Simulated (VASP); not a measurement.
## ZnSiP2: single point with PBE+D3(BJ)

Crystal: ZnSiP2.

```
CELL_PARAMETERS angstrom
-2.67637 2.67637 5.20897
2.67637 -2.67637 5.20897
2.67637 2.67637 -5.20897
ATOMIC_POSITIONS crystal
Zn 0.00000 0.00000 0.00000
Zn 0.75000 0.25000 0.50000
Si 0.50000 0.50000 0.00000
Si 0.25000 0.75000 0.50000
P 0.37500 0.39110 0.51610
P 0.87500 0.85890 0.48390
P 0.60890 0.12500 0.98390
P 0.14110 0.62500 0.01610
```

* Program: VASP 6.6.1
* Task: single point
* Functional: PBE
* Dispersion: D3(BJ)
* Potentials or basis: VASP PAW PBE potentials, release 64 (Zn, Si, P)
* Cutoff: 500 eV
* k mesh: 8 × 8 × 8
* Occupations: gaussian, width 0.02 eV
* Spin: no spin polarisation
* Dipole correction: no
* Further INCAR settings: ALGO = Normal; EDIFF = 1e-06; NBANDS = 36

```
Pressure                   : 0.0 GPa
Largest force              : 0.032 eV/Å
Band gap on the k mesh     : 1.28 eV
Dispersion energy per atom : -0.354 eV
```

Forces on the atoms (eV/Å):
```
Zn   0.000  0.000  0.000
Zn   0.000  0.000  0.000
Si   0.000  0.000  0.000
Si   0.000  0.000  0.000
P    0.032  0.000  0.000
P   -0.032  0.000  0.000
P    0.000 -0.032  0.000
P    0.000  0.032  0.000
```

Levels at points of the mesh, in eV from the valence-band top:
```
           k point  band 23  band 24  band 25  band 26  band 27  band 28  band 29  band 30
(0.00, 0.00, 0.00)    -2.40    -0.13    -0.13     0.00     1.28     1.87     2.74     3.32
(0.50, 0.00, 0.00)    -2.21    -1.79    -1.49    -0.81     2.76     2.87     3.01     4.22
(0.50, 0.50, 0.00)    -1.06    -1.06    -0.57    -0.57     2.03     2.03     3.16     3.16
(0.50, 0.50, 0.50)    -1.92    -1.92    -1.16    -1.16     1.49     1.49     1.69     1.69
```

Run time: 2.3 min on 1 thread of Intel(R) Xeon(R) 6975P-C (Granite Rapids) (shared host), peak memory 0.49 GiB.

A k mesh can miss the band edges.
